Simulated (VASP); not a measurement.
# Ge2Bi2S (Cmmm) in VASP: single point with PBE

Aim: the single point of Ge2Bi2S with PBE.

All numbers are computed with VASP 6.6.1; they aren't measurements. Logs are shortened: lines on timing, memory, paths and dates and some standing lists are left out, and cuts for length are marked.

## 1. The cell of the first run

It takes space group Cmmm (No. 65, orthorhombic). The conventional cell has a = 7.037 Å, b = 7.625 Å, c = 4.825 Å, α = 90.00°, β = 90.00°, γ = 90.00°. Within 3.2 Å of Ge (site symmetry m2m) lie 1 S at 2.41 Å and 1 Ge at 2.80 Å and 4 Bi at 3.03 Å. Within 4.0 Å of Bi (site symmetry 2/m) lie 4 Ge at 3.03 Å and 4 Bi at 3.52 to 3.81 Å and 4 S at 3.54 Å. Within 3.2 Å of S (site symmetry mmm) lie 2 Ge at 2.41 Å.

The cell was generated, and may not be a known phase.

## 2. Single point, PBE

Input file INCAR:

```
SYSTEM = Ge2Bi2S
PREC = Accurate
ENCUT = 500
EDIFF = 1E-6
ISMEAR = 0
SIGMA = 0.15
LREAL = .FALSE.
LASPH = .TRUE.
NELM = 120
ALGO = Normal
ISIF = 2
LWAVE = .FALSE.
LCHARG = .FALSE.
GGA = PE
NBANDS = 40
GGA_COMPAT = .FALSE.
```

Input file KPOINTS:

```
Automatic mesh
0
G
  3 3 2
  0 0 0
```

Input file POSCAR:

```
Ge2Bi2S
1.0
    3.5186010473     -3.8123890065      0.0000000000
    3.5186010473      3.8123890065      0.0000000000
    0.0000000000      0.0000000000      4.8252282968
Ge Bi S
2 2 1
Direct
    0.6834436223      0.3165563777      0.5000000000
    0.3165563777      0.6834436223      0.5000000000
    0.0000000000      0.5000000000      0.0000000000
    0.5000000000      0.0000000000      0.0000000000
    0.0000000000      0.0000000000      0.5000000000
```

Potentials or basis: VASP PAW PBE potentials, release 64 (Ge_d, Bi_d, S).

On the command line:

```sh
> cat potpaw_PBE.64/Ge_d/POTCAR potpaw_PBE.64/Bi_d/POTCAR potpaw_PBE.64/S/POTCAR > POTCAR
> mpirun -np 1 vasp_std > vasp.out
```

OUTCAR:

```text
SYSTEM = Ge2Bi2S
   PREC = Accurate
   ENCUT = 500
   EDIFF = 1E-6
   ISMEAR = 0
   LREAL = .FALSE.
   LASPH = .TRUE.
   NELM = 120
   ISIF = 2
   GGA = PE

 ion  position               nearest neighbor table
   1  0.683  0.317  0.500-   5 2.41   2 2.80   4 3.03   3 3.03   3 3.03   4 3.03
   2  0.317  0.683  0.500-   5 2.41   1 2.80   4 3.03   3 3.03   3 3.03   4 3.03
   3  0.000  0.500  0.000-   1 3.03   2 3.03   1 3.03   2 3.03   4 3.52   4 3.52   4 3.81   4 3.81

   4  0.500  0.000  0.000-   1 3.03   2 3.03   1 3.03   2 3.03   3 3.52   3 3.52   3 3.81   3 3.81

   5  0.000  0.000  0.500-   1 2.41   2 2.41

  LATTYP: Found a base centered orthorhombic cell.
 ALAT       =     7.0372020946
 B/A-ratio  =     1.0834956721
 C/A-ratio  =     0.6856742540

  Lattice vectors:

 A1 = (   3.5186010473,  -3.8123890065,   0.0000000000)
 A2 = (   3.5186010473,   3.8123890065,   0.0000000000)
 A3 = (   0.0000000000,   0.0000000000,   4.8252282968)

Analysis of symmetry for initial positions (statically):
=====================================================================
 Subroutine PRICEL returns:
 Original cell was already a primitive cell.

 Routine SETGRP: Setting up the symmetry group for a
 base centered orthorhombic supercell.

 Subroutine GETGRP returns: Found  8 space group operations
 (whereof  8 operations were pure point group operations)
 out of a pool of  8 trial point group operations.

The static configuration has the point symmetry D_2h.

Analysis of symmetry for dynamics (positions and initial velocities):
=====================================================================
 Subroutine PRICEL returns:
 Original cell was already a primitive cell.

 Routine SETGRP: Setting up the symmetry group for a
 base centered orthorhombic supercell.

 Subroutine GETGRP returns: Found  8 space group operations
 (whereof  8 operations were pure point group operations)
 out of a pool of  8 trial point group operations.

The dynamic configuration has the point symmetry D_2h.

 Subroutine INISYM returns: Found  8 space group operations
 (whereof  8 operations are pure point group operations),
 and found     1 'primitive' translations

----------------------------------------------------------------------------------------

                                     Primitive cell

  volume of cell :     129.4539

  direct lattice vectors                    reciprocal lattice vectors
     3.518601047 -3.812389007  0.000000000     0.142101930 -0.131151359  0.000000000
     3.518601047  3.812389007  0.000000000     0.142101930  0.131151359  0.000000000
     0.000000000  0.000000000  4.825228297     0.000000000  0.000000000  0.207244080

  length of vectors
     5.187953669  5.187953669  4.825228297     0.193374346  0.193374346  0.207244080

  position of ions in fractional coordinates (direct lattice)
     0.683443622  0.316556378  0.500000000
     0.316556378  0.683443622  0.500000000
     0.000000000  0.500000000  0.000000000
     0.500000000  0.000000000  0.000000000
     0.000000000  0.000000000  0.500000000

  ion indices of the primitive-cell ions
   primitive index   ion index
                 1           1
                 2           2
                 3           3
                 4           4
                 5           5

----------------------------------------------------------------------------------------

 KPOINTS: Automatic mesh

Automatic generation of k-mesh.
 Grid dimensions read from file:
 generate k-points for:    3    3    2

 Generating k-lattice:

  Cartesian coordinates                     Fractional coordinates (reciprocal lattice)
     0.047367310 -0.043717120  0.000000000     0.333333333  0.000000000  0.000000000
     0.047367310  0.043717120  0.000000000     0.000000000  0.333333333  0.000000000
     0.000000000  0.000000000  0.103622040     0.000000000  0.000000000  0.500000000

  Length of vectors
     0.064458115  0.064458115  0.103622040

  Shift w.r.t. Gamma in fractional coordinates (k-lattice)
     0.000000000  0.000000000  0.000000000

 Subroutine IBZKPT returns following result:
 ===========================================

 Found      8 irreducible k-points:

 Following reciprocal coordinates:
            Coordinates               Weight
  0.000000  0.000000  0.000000      1.000000
  0.333333  0.000000  0.000000      4.000000
  0.333333  0.333333  0.000000      2.000000
 -0.333333  0.333333  0.000000      2.000000
  0.000000  0.000000  0.500000      1.000000
  0.333333  0.000000  0.500000      4.000000
  0.333333  0.333333  0.500000      2.000000
 -0.333333  0.333333  0.500000      2.000000
   k-points           NKPTS =      8   k-points in BZ     NKDIM =      8   number of bands    NBANDS=     40
   number of dos      NEDOS =    301   number of ions     NIONS =      5
   total plane-waves  NPLWV =  57600
   dimension x,y,z NGX =    40 NGY =   40 NGZ =   36
   dimension x,y,z NGXF=    80 NGYF=   80 NGZF=   72
   ions per type =               2   2   1
   NGX,Y,Z   is equivalent  to a cutoff of  12.82, 12.82, 12.40 a.u.
   NGXF,Y,Z  is equivalent  to a cutoff of  25.64, 25.64, 24.81 a.u.
 SYSTEM =  Ge2Bi2S
   PREC   = accura    normal or accurate (medium, high low for compatibility)
   ISTART =      0    job   : 0-new  1-cont  2-samecut
   ICHARG =      2    charge: 1-file 2-atom 10-const
   ISPIN  =      1    spin polarized calculation?
   LNONCOLLINEAR =      F non collinear calculations
   LSORBIT =      F    spin-orbit coupling
   LASPH  =      T    aspherical Exc in radial PAW
   ENCUT  =  500.0 eV  36.75 Ry    6.06 a.u.   9.46  9.46  8.80*2*pi/ulx,y,z
   NELM   =    120;   NELMIN=  2; NELMDL= -5     # of ELM steps
   EDIFF  = 0.1E-05   stopping-criterion for ELM
   LREAL  =      F    real-space projection
   EDIFFG = 0.1E-04   stopping-criterion for IOM
   NSW    =      0    number of steps for IOM
   IBRION =     -1    ionic relax: 0-MD 1-quasi-New 2-CG
   NFREE  =      0    steps in history (QN), initial steepest desc. (CG)
   ISIF   =      2    stress and relaxation
   ISYM   =      2    0-nonsym 1-usesym 2-fastsym
   POTIM  = 0.5000    time-step for ionic-motion
   TEBEG  =    0.0;   TEEND  =   0.0 temperature during run
   PSTRESS=    0.0 pullay stress
   NELECT =      64.0000    total number of electrons
   NUPDOWN=      -1.0000    fix difference up-down
   EMIN   =  10.00;   EMAX   =-10.00  energy-range for DOS
   EFERMI =   0.00;   METHOD = LEGACY
   ISMEAR =     0;   SIGMA  =   0.15  broadening in eV -4-tet -1-fermi 0-gaus
   EFERMI_NEDOS =   21; number of points for ismear=-14 and -15
   IALGO  =     38    algorithm
   IMIX   =      4    mixing-type and parameters
     AMIX     =   0.40;   BMIX     =  1.00
     AMIX_MAG =   1.60;   BMIX_MAG =  1.00
  volume/ion in A,a.u.               =      25.89       174.72
  Fermi-wavevector in a.u.,A,eV,Ry     =   1.294483  2.446219 22.799106  1.675687
  Thomas-Fermi vector in A             =   2.426063
   LORBIT       =      0    0 simple, 1 ext, 2 COOP (PROOUT), +10 PAW based schemes
   GGA     = PE    functional components
   LHFCALC =     F    Hartree Fock is set to
   AEXX    =    0.0000 exact exchange contribution
   IVDW    =     0    specifies the selected vdW correction
   LEPSILON=     F    determine dielectric tensor
   LRPA    =     F    only Hartree local field effects (RPA)
 non-spin polarized calculation
 Gauss-broadening in eV      SIGMA  =   0.15
  energy-cutoff  :      500.00
  volume of cell :      129.45
 maximum number of plane-waves:      3310
 NGX is ok and might be reduce to    40

 number of electron      63.9999964 magnetization

 Free energy of the ion-electron system (eV)
  ---------------------------------------------------
  ext. energy  EPLUGINS =         0.00000000
  ---------------------------------------------------
  free energy    TOTEN  =       -19.42450112 eV

  energy without entropy =      -19.40480620  energy(sigma->0) =      -19.41465366

 E-fermi :   6.0946     XC(G=0): -10.0795

 val. band max:        5.9807621669   @ k =   0.3333   0.3333   0.5000
 cond. band min:       6.1505200498   @ k =   0.0000   0.0000   0.0000
 fundamental gap:      0.1697578828
 Fermi energy:         6.0945693293

 k-point     1 :       0.0000    0.0000    0.0000
  band No.  band energies     occupation
      1     -18.7759      2.00000
      2     -18.7212      2.00000
      3     -18.7157      2.00000
      4     -18.7096      2.00000
      5     -18.7034      2.00000
      6     -18.7012      2.00000
[... 32 lines left out ...]
     39      10.7794      0.00000
     40      10.9705      0.00000

 k-point     2 :       0.3333    0.0000    0.0000
  band No.  band energies     occupation
      1     -18.7728      2.00000
      2     -18.7216      2.00000
      3     -18.7161      2.00000
      4     -18.7086      2.00000
      5     -18.7044      2.00000
      6     -18.6990      2.00000
[... 32 lines left out ...]
     39      10.3943      0.00000
     40      11.9386      0.00000

 k-point     3 :       0.3333    0.3333    0.0000
  band No.  band energies     occupation
      1     -18.7740      2.00000
      2     -18.7217      2.00000
      3     -18.7168      2.00000
      4     -18.7073      2.00000
      5     -18.7057      2.00000
      6     -18.6998      2.00000
[... 32 lines left out ...]
     39      11.6411      0.00000
     40      12.4940      0.00000

 k-point     4 :      -0.3333    0.3333    0.0000
  band No.  band energies     occupation
      1     -18.7718      2.00000
      2     -18.7214      2.00000
      3     -18.7167      2.00000
      4     -18.7080      2.00000
      5     -18.7049      2.00000
      6     -18.7009      2.00000
[... 32 lines left out ...]
     39      11.9581      0.00000
     40      12.0108      0.00000

 k-point     5 :       0.0000    0.0000    0.5000
  band No.  band energies     occupation
      1     -18.7742      2.00000
      2     -18.7219      2.00000
      3     -18.7170      2.00000
      4     -18.7089      2.00000
      5     -18.7022      2.00000
      6     -18.6989      2.00000
[... 32 lines left out ...]
     39      11.9123      0.00000
     40      12.4534      0.00000

 k-point     6 :       0.3333    0.0000    0.5000
  band No.  band energies     occupation
      1     -18.7724      2.00000
      2     -18.7218      2.00000
      3     -18.7166      2.00000
      4     -18.7079      2.00000
      5     -18.7034      2.00000
      6     -18.6983      2.00000
[... 32 lines left out ...]
     39      11.6132      0.00000
     40      12.2920      0.00000

 k-point     7 :       0.3333    0.3333    0.5000
  band No.  band energies     occupation
      1     -18.7750      2.00000
      2     -18.7214      2.00000
      3     -18.7165      2.00000
      4     -18.7094      2.00000
      5     -18.7017      2.00000
      6     -18.6991      2.00000
[... 32 lines left out ...]
     39      10.7892      0.00000
     40      12.5255      0.00000

 k-point     8 :      -0.3333    0.3333    0.5000
  band No.  band energies     occupation
      1     -18.7729      2.00000
      2     -18.7211      2.00000
      3     -18.7161      2.00000
      4     -18.7115      2.00000
      5     -18.7001      2.00000
      6     -18.6997      2.00000
[... 32 lines left out ...]
     39      12.0645      0.00000
     40      12.1048      0.00000

------------------------ aborting loop because EDIFF is reached ----------------------------------------

  FORCE on cell =-STRESS in cart. coord.  units (eV):
  Direction    XX          YY          ZZ          XY          YZ          ZX
  --------------------------------------------------------------------------------------
  -------------------------------------------------------------------------------------
  Total        0.3458564      0.2175164     -0.4290465      0.0000000      0.0000000      0.0000000
  in kB        4.2804679      2.6920773     -5.3100652      0.0000000      0.0000000      0.0000000
  external PRESSURE =       0.5541600 kB  Pullay stress =       0.0000000 kB

 VOLUME and BASIS-vectors are now :
 -----------------------------------------------------------------------------
  energy-cutoff  :      500.00
  volume of cell :      129.45
      direct lattice vectors                 reciprocal lattice vectors
     3.518601047 -3.812389007  0.000000000     0.142101930 -0.131151359  0.000000000
     3.518601047  3.812389007  0.000000000     0.142101930  0.131151359  0.000000000
     0.000000000  0.000000000  4.825228297     0.000000000  0.000000000  0.207244080

 POSITION                                       TOTAL-FORCE (eV/Angst)
 -----------------------------------------------------------------------------------
      3.51860     -1.39872      2.41261         0.000000     -0.019273      0.000000
      3.51860      1.39872      2.41261         0.000000      0.019273      0.000000
      1.75930      1.90619      0.00000         0.000000      0.000000      0.000000
      1.75930     -1.90619      0.00000        -0.000000      0.000000      0.000000
      0.00000      0.00000      2.41261         0.000000      0.000000      0.000000
 -----------------------------------------------------------------------------------
    total drift:                               -0.000000     -0.000000      0.000000

  FREE ENERGIE OF THE ION-ELECTRON SYSTEM (eV)
  ---------------------------------------------------
  free  energy   TOTEN  =       -19.4245011239 eV

  energy  without entropy=      -19.4048061957  energy(sigma->0) =      -19.41465366
```

Wall time 54 s (1 thread of Intel Xeon 8481C, shared host); peak memory 0.24 GiB.

What came out:

- Free energy: -19.4245 eV
- Pressure: 0.1 GPa
- Largest force: 0.019 eV/Å
- Band gap on the k mesh: zero (bands 32 and 33 overlap by 1.42 eV)

Forces on the atoms (eV/Å):
```
Ge   0.000 -0.019  0.000
Ge   0.000  0.019  0.000
Bi   0.000  0.000  0.000
Bi   0.000  0.000  0.000
S    0.000  0.000  0.000
```

Stress tensor (GPa, compression positive):
```
 0.43  0.00  0.00
 0.00  0.27  0.00
 0.00  0.00 -0.53
```

Caveat: the k points lie up to 0.65 Å⁻¹ apart, too coarse for converged energies and pressures of a metal; spin-orbit coupling is left out, which moves the levels of the heavy elements.

The gap in the log of VASP goes by the Fermi energy; the results here count the filled bands.